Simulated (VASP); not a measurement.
# Rb2ZrH4 (I-42m) in VASP: a series of runs

The runs below take Rb2ZrH4 through single point, relaxation of cell and atoms, with PBE.

All numbers are computed with VASP 6.6.1; they aren't measurements. Logs are shortened: lines on timing, memory, paths and dates and some standing lists are left out, and cuts for length are marked.

### Step 1. The cell of the first run

The structure is tetragonal, space group I-42m (No. 121). The conventional cell has a = 6.236 Å, b = 6.236 Å, c = 10.816 Å, α = 90.00°, β = 90.00°, γ = 90.00°. Within 3.6 Å of Rb (site symmetry -4) lie 4 H at 2.71 Å. Zr (site symmetry -42m) has 4 H at 1.93 Å within 2.6 Å. Within 2.8 Å of H (site symmetry m) lie 1 Zr at 1.93 Å and 1 H at 2.69 Å and 2 Rb at 2.71 Å.

The cell was generated, and may not be a known phase.

### Step 2. Single point, PBE

File INCAR:

```
SYSTEM = Rb2ZrH4
PREC = Accurate
ENCUT = 500
EDIFF = 1E-6
ISMEAR = 0
SIGMA = 0.15
LREAL = .False.
LASPH = .True.
NELM = 120
ALGO = Normal
ISIF = 2
LWAVE = .False.
LCHARG = .True.
GGA = PE
LELF = .True.
LVHAR = .True.
NBANDS = 26
GGA_COMPAT = .False.
```

File KPOINTS:

```
Automatic mesh
0
Gamma
  3 3 3
  0 0 0
```

File POSCAR:

```
Rb2ZrH4
1.0
   -3.1181504755      3.1181504755      5.4081838522
    3.1181504755     -3.1181504755      5.4081838522
    3.1181504755      3.1181504755     -5.4081838522
Rb Zr H
2 1 4
Direct
    0.7500000000      0.2500000000      0.5000000000
    0.2500000000      0.7500000000      0.5000000000
    0.0000000000      0.0000000000      0.0000000000
    0.2802374182      0.2802374182      0.3047082344
    0.7197625818      0.0244708162      0.0000000000
    0.9755291838      0.9755291838      0.6952917656
    0.0244708162      0.7197625818      0.0000000000
```

Potentials or basis: VASP PAW PBE potentials, release 64 (Rb_sv, Zr_sv, H).

Command:

```sh
$ cat potpaw_PBE.64/Rb_sv/POTCAR potpaw_PBE.64/Zr_sv/POTCAR potpaw_PBE.64/H/POTCAR > POTCAR
$ mpirun -np 1 vasp_std > vasp.out
```

OUTCAR:

```text
SYSTEM = Rb2ZrH4
   PREC = Accurate
   ENCUT = 500
   EDIFF = 1E-6
   ISMEAR = 0
   LREAL = .False.
   LASPH = .True.
   NELM = 120
   ISIF = 2
   GGA = PE

 ion  position               nearest neighbor table
   1  0.750  0.250  0.500-   4 2.71   6 2.71   7 2.71   5 2.71   3 4.13   3 4.13   3 4.13   3 4.13
                             2 4.41   2 4.41   2 4.41   2 4.41   2 5.41   2 5.41
   2  0.250  0.750  0.500-   4 2.71   5 2.71   6 2.71   7 2.71   3 4.13   3 4.13   3 4.13   3 4.13
                             1 4.41   1 4.41   1 4.41   1 4.41   1 5.41   1 5.41
   3  0.000  0.000  0.000-   4 1.93   5 1.93   6 1.93   7 1.93   1 4.13   2 4.13   1 4.13   2 4.13
                             1 4.13   2 4.13   1 4.13   2 4.13
   4  0.280  0.280  0.305-   3 1.93   2 2.71   1 2.71
   5  0.720  0.024  0.000-   3 1.93   1 2.71   2 2.71
   6  0.976  0.976  0.695-   3 1.93   2 2.71   1 2.71
   7  0.024  0.720  0.000-   3 1.93   2 2.71   1 2.71

  LATTYP: Found a body centered tetragonal cell.
 ALAT       =     6.2363009510
 C/A-ratio  =     1.7344204184

  Lattice vectors:

 A1 = (  -3.1181504755,   3.1181504755,   5.4081838522)
 A2 = (   3.1181504755,  -3.1181504755,   5.4081838522)
 A3 = (   3.1181504755,   3.1181504755,  -5.4081838522)

Analysis of symmetry for initial positions (statically):
=====================================================================
 Subroutine PRICEL returns:
 Original cell was already a primitive cell.

 Routine SETGRP: Setting up the symmetry group for a
 body centered tetragonal supercell.

 Subroutine GETGRP returns: Found  8 space group operations
 (whereof  8 operations were pure point group operations)
 out of a pool of 16 trial point group operations.

The static configuration has the point symmetry D_2d.

Analysis of symmetry for dynamics (positions and initial velocities):
=====================================================================
 Subroutine PRICEL returns:
 Original cell was already a primitive cell.

 Routine SETGRP: Setting up the symmetry group for a
 body centered tetragonal supercell.

 Subroutine GETGRP returns: Found  8 space group operations
 (whereof  8 operations were pure point group operations)
 out of a pool of 16 trial point group operations.

The dynamic configuration has the point symmetry D_2d.

 Subroutine INISYM returns: Found  8 space group operations
 (whereof  8 operations are pure point group operations),
 and found     1 'primitive' translations

----------------------------------------------------------------------------------------

                                     Primitive cell

  volume of cell :     210.3321

  direct lattice vectors                    reciprocal lattice vectors
    -3.118150475  3.118150475  5.408183852     0.000000000  0.160351466  0.092452478
     3.118150475 -3.118150475  5.408183852     0.160351466  0.000000000  0.092452478
     3.118150475  3.118150475 -5.408183852     0.160351466  0.160351466  0.000000000

  length of vectors
     6.978121334  6.978121334  6.978121334     0.185094715  0.185094715  0.226771218

  position of ions in fractional coordinates (direct lattice)
     0.750000000  0.250000000  0.500000000
     0.250000000  0.750000000  0.500000000
     0.000000000  0.000000000  0.000000000
     0.280237418  0.280237418  0.304708234
     0.719762582  0.024470816  0.000000000
     0.975529184  0.975529184  0.695291766
     0.024470816  0.719762582  0.000000000

  ion indices of the primitive-cell ions
   primitive index   ion index
                 1           1
                 2           2
                 3           3
                 4           4
                 5           5
                 6           6
                 7           7

----------------------------------------------------------------------------------------

 KPOINTS: Automatic mesh

Automatic generation of k-mesh.
 Grid dimensions read from file:
 generate k-points for:    3    3    3

 Generating k-lattice:

  Cartesian coordinates                     Fractional coordinates (reciprocal lattice)
     0.000000000  0.053450489  0.030817493     0.333333333  0.000000000 -0.000000000
     0.053450489  0.000000000  0.030817493     0.000000000  0.333333333 -0.000000000
     0.053450489  0.053450489  0.000000000     0.000000000  0.000000000  0.333333333

  Length of vectors
     0.061698238  0.061698238  0.075590406

  Shift w.r.t. Gamma in fractional coordinates (k-lattice)
     0.000000000  0.000000000  0.000000000

 Subroutine IBZKPT returns following result:
 ===========================================

 Found      6 irreducible k-points:

 Following reciprocal coordinates:
            Coordinates               Weight
  0.000000  0.000000  0.000000      1.000000
  0.333333  0.000000 -0.000000      8.000000
  0.333333  0.333333 -0.000000      8.000000
 -0.333333  0.333333  0.000000      4.000000
 -0.333333  0.333333  0.333333      4.000000
 -0.333333 -0.333333  0.333333      2.000000
   k-points           NKPTS =      6   k-points in BZ     NKDIM =      6   number of bands    NBANDS=     26
   number of dos      NEDOS =    301   number of ions     NIONS =      7
   total plane-waves  NPLWV = 157464
   dimension x,y,z NGX =    54 NGY =   54 NGZ =   54
   dimension x,y,z NGXF=   108 NGYF=  108 NGZF=  108
   ions per type =               2   1   4
   NGX,Y,Z   is equivalent  to a cutoff of  12.86, 12.86, 12.86 a.u.
   NGXF,Y,Z  is equivalent  to a cutoff of  25.73, 25.73, 25.73 a.u.
 SYSTEM =  Rb2ZrH4
   PREC   = accura    normal or accurate (medium, high low for compatibility)
   ISTART =      0    job   : 0-new  1-cont  2-samecut
   ICHARG =      2    charge: 1-file 2-atom 10-const
   ISPIN  =      1    spin polarized calculation?
   LNONCOLLINEAR =      F non collinear calculations
   LSORBIT =      F    spin-orbit coupling
   LASPH  =      T    aspherical Exc in radial PAW
   ENCUT  =  500.0 eV  36.75 Ry    6.06 a.u.  12.72 12.72 12.72*2*pi/ulx,y,z
   NELM   =    120;   NELMIN=  2; NELMDL= -5     # of ELM steps
   EDIFF  = 0.1E-05   stopping-criterion for ELM
   LREAL  =      F    real-space projection
   EDIFFG = 0.1E-04   stopping-criterion for IOM
   NSW    =      0    number of steps for IOM
   IBRION =     -1    ionic relax: 0-MD 1-quasi-New 2-CG
   NFREE  =      0    steps in history (QN), initial steepest desc. (CG)
   ISIF   =      2    stress and relaxation
   ISYM   =      2    0-nonsym 1-usesym 2-fastsym
   POTIM  = 0.5000    time-step for ionic-motion
   TEBEG  =    0.0;   TEEND  =   0.0 temperature during run
   PSTRESS=    0.0 pullay stress
   NELECT =      34.0000    total number of electrons
   NUPDOWN=      -1.0000    fix difference up-down
   EMIN   =  10.00;   EMAX   =-10.00  energy-range for DOS
   EFERMI =   0.00;   METHOD = LEGACY
   ISMEAR =     0;   SIGMA  =   0.15  broadening in eV -4-tet -1-fermi 0-gaus
   EFERMI_NEDOS =   21; number of points for ismear=-14 and -15
   IALGO  =     38    algorithm
   IMIX   =      4    mixing-type and parameters
     AMIX     =   0.40;   BMIX     =  1.00
     AMIX_MAG =   1.60;   BMIX_MAG =  1.00
  volume/ion in A,a.u.               =      30.05       202.77
  Fermi-wavevector in a.u.,A,eV,Ry     =   0.891797  1.685252 10.820736  0.795302
  Thomas-Fermi vector in A             =   2.013663
   LORBIT       =      0    0 simple, 1 ext, 2 COOP (PROOUT), +10 PAW based schemes
   GGA     = PE    functional components
   LHFCALC =     F    Hartree Fock is set to
   AEXX    =    0.0000 exact exchange contribution
   IVDW    =     0    specifies the selected vdW correction
   LEPSILON=     F    determine dielectric tensor
   LRPA    =     F    only Hartree local field effects (RPA)
 non-spin polarized calculation
 Gauss-broadening in eV      SIGMA  =   0.15
  energy-cutoff  :      500.00
  volume of cell :      210.33
 maximum number of plane-waves:      5383
 NGX is ok and might be reduce to    54
   NGX = 25   NGY = 25   NGZ = 25

 number of electron      33.9999999 magnetization

 Free energy of the ion-electron system (eV)
  ---------------------------------------------------
  ext. energy  EPLUGINS =         0.00000000
  ---------------------------------------------------
  free energy    TOTEN  =       -22.66038876 eV

  energy without entropy =      -22.56782201  energy(sigma->0) =      -22.61410539

 E-fermi :   0.8471     XC(G=0):  -6.3008

 val. band max:        0.8461255623   @ k =  -0.3333   0.3333   0.0000
 cond. band min:       0.9132302086   @ k =   0.3333   0.3333  -0.0000
 fundamental gap:      0.0671046464
 Fermi energy:         0.8471196350

 k-point     1 :       0.0000    0.0000    0.0000
  band No.  band energies     occupation
      1     -48.8411      2.00000
      2     -27.3035      2.00000
      3     -27.2854      2.00000
      4     -26.9999      2.00000
      5     -26.9999      2.00000
      6     -26.7011      2.00000
[... 18 lines left out ...]
     25       4.4319      0.00000
     26       5.4252      0.00000

 k-point     2 :       0.3333    0.0000   -0.0000
  band No.  band energies     occupation
      1     -48.8410      2.00000
      2     -27.2996      2.00000
      3     -27.2901      2.00000
      4     -26.9998      2.00000
      5     -26.9993      2.00000
      6     -26.7008      2.00000
[... 18 lines left out ...]
     25       4.5774      0.00000
     26       4.7530      0.00000

 k-point     3 :       0.3333    0.3333   -0.0000
  band No.  band energies     occupation
      1     -48.8410      2.00000
      2     -27.2970      2.00000
      3     -27.2932      2.00000
      4     -26.9996      2.00000
      5     -26.9989      2.00000
      6     -26.7008      2.00000
[... 18 lines left out ...]
     25       4.1575      0.00000
     26       4.9662      0.00000

 k-point     4 :      -0.3333    0.3333    0.0000
  band No.  band energies     occupation
      1     -48.8410      2.00000
      2     -27.2980      2.00000
      3     -27.2920      2.00000
      4     -26.9999      2.00000
      5     -26.9986      2.00000
      6     -26.7011      2.00000
[... 18 lines left out ...]
     25       3.9717      0.00000
     26       5.1519      0.00000

 k-point     5 :      -0.3333    0.3333    0.3333
  band No.  band energies     occupation
      1     -48.8410      2.00000
      2     -27.2994      2.00000
      3     -27.2909      2.00000
      4     -26.9999      2.00000
      5     -26.9993      2.00000
      6     -26.7002      2.00000
[... 18 lines left out ...]
     25       4.5589      0.00000
     26       5.0532      0.00000

 k-point     6 :      -0.3333   -0.3333    0.3333
  band No.  band energies     occupation
      1     -48.8410      2.00000
      2     -27.3042      2.00000
      3     -27.2858      2.00000
      4     -26.9999      2.00000
      5     -26.9999      2.00000
      6     -26.6999      2.00000
[... 18 lines left out ...]
     25       4.8494      0.00000
     26       5.5416      0.00000

------------------------ aborting loop because EDIFF is reached ----------------------------------------

  FORCE on cell =-STRESS in cart. coord.  units (eV):
  Direction    XX          YY          ZZ          XY          YZ          ZX
  --------------------------------------------------------------------------------------
  -------------------------------------------------------------------------------------
  Total        0.5895990      0.5895990      0.5041632      0.0000000     -0.0000000      0.0000000
  in kB        4.4911931      4.4911931      3.8403971      0.0000000     -0.0000000      0.0000000
  external PRESSURE =       4.2742611 kB  Pullay stress =       0.0000000 kB

 VOLUME and BASIS-vectors are now :
 -----------------------------------------------------------------------------
  energy-cutoff  :      500.00
  volume of cell :      210.33
      direct lattice vectors                 reciprocal lattice vectors
    -3.118150475  3.118150475  5.408183852     0.000000000  0.160351466  0.092452478
     3.118150475 -3.118150475  5.408183852     0.160351466  0.000000000  0.092452478
     3.118150475  3.118150475 -5.408183852     0.160351466  0.160351466  0.000000000

 POSITION                                       TOTAL-FORCE (eV/Angst)
 -----------------------------------------------------------------------------------
      0.00000      3.11815      2.70409        -0.000000      0.000000      0.000000
      3.11815      0.00000      2.70409        -0.000000      0.000000      0.000000
      0.00000      0.00000      0.00000         0.000000      0.000000      0.000000
      0.95013      0.95013      1.38323        -0.011340     -0.011340      0.001795
     -2.16802      2.16802      4.02495        -0.011340      0.011340     -0.001795
      2.16802      2.16802      6.79142         0.011340      0.011340      0.001795
      2.16802     -2.16802      4.02495         0.011340     -0.011340     -0.001795
 -----------------------------------------------------------------------------------
    total drift:                                0.000000      0.000000      0.000001

  FREE ENERGIE OF THE ION-ELECTRON SYSTEM (eV)
  ---------------------------------------------------
  free  energy   TOTEN  =       -22.6603887633 eV

  energy  without entropy=      -22.5678220071  energy(sigma->0) =      -22.61410539
```

Run time: 44 s. Hardware: 1 thread of Intel Xeon 8481C, shared host; peak memory 0.39 GiB.

Results:

- Free energy: -22.6604 eV
- Pressure: 0.4 GPa
- Largest force: 0.016 eV/Å
- Band gap on the k mesh: zero (bands 17 and 18 overlap by 0.20 eV)

Forces in eV/Å, atoms in the order of the input:
```
Rb   0.000  0.000  0.000
Rb   0.000  0.000  0.000
Zr   0.000  0.000  0.000
H   -0.011 -0.011  0.002
H   -0.011  0.011 -0.002
H    0.011  0.011  0.002
H    0.011 -0.011 -0.002
```

Caveat: the k points lie up to 0.39 Å⁻¹ apart.

### Step 3. Single point, PBE

This run uses another cell than the first one, of 30.59 Å³/atom.

File INCAR:

```
SYSTEM = Rb2ZrH4
ALGO = Normal
EDIFF = 1E-6
ENCUT = 500
GGA = PE
GGA_COMPAT = .False.
ISIF = 2
ISMEAR = 0
LASPH = .True.
LCHARG = .False.
LREAL = .False.
LWAVE = .False.
NBANDS = 26
NELM = 120
PREC = Accurate
SIGMA = 0.15
```

File KPOINTS:

```
k-points
0
Gamma
  3 3 3
  0 0 0
```

File POSCAR:

```
Rb2ZrH4
1.0
   -3.1134638786      3.1134638786      5.5215852928
    3.1134638786     -3.1134638786      5.5215852928
    3.1134638786      3.1134638786     -5.5215852928
Rb Zr H
2 1 4
Direct
    0.7500000000      0.2500000000      0.5000000000
    0.2500000000      0.7500000000      0.5000000000
    0.5000000000      0.5000000000      0.0000000000
    0.4771356194      0.7779304460      0.0000000000
    0.2220695540      0.2220695540      0.6992051734
    0.7779304460      0.4771356194      0.0000000000
    0.5228643806      0.5228643806      0.3007948266
```

Potentials or basis: VASP PAW PBE potentials, release 64 (Rb_sv, Zr_sv, H).

Command:

```sh
$ cat potpaw_PBE.64/Rb_sv/POTCAR potpaw_PBE.64/Zr_sv/POTCAR potpaw_PBE.64/H/POTCAR > POTCAR
$ mpirun -np 1 vasp_std > vasp.out
```

It took 2.1 min on 1 thread of Intel Xeon 8481C, shared host; peak memory 0.37 GiB.

It converged, with:

| Quantity | Value |
| --- | --- |
| Free energy | -22.6675 eV |
| Pressure | 0.2 GPa |
| Largest force | 0.024 eV/Å |
| Band gap on the k mesh | zero (bands 17 and 18 overlap by 0.18 eV) |

Forces on the atoms (eV/Å):
```
Rb   0.000  0.000  0.000
Rb   0.000  0.000  0.000
Zr   0.000  0.000  0.000
H   -0.015  0.015 -0.012
H    0.015  0.015  0.012
H    0.015 -0.015 -0.012
H   -0.015 -0.015  0.012
```

Stress tensor (GPa, compression positive):
```
0.26 0.00 0.00
0.00 0.26 0.00
0.00 0.00 0.04
```

Levels at points of the mesh, in eV from the Fermi level:
```tsv
k point	band 15	band 16	band 17	band 18	band 19	band 20
(0.00, 0.00, 0.00)	-3.49	-3.44	-0.27	0.12	0.67	1.13
```

Caveat: the k points lie up to 0.39 Å⁻¹ apart.

(Continued in part 2 of 2.)

The gap in the log of VASP goes by the Fermi energy; the results here count the filled bands.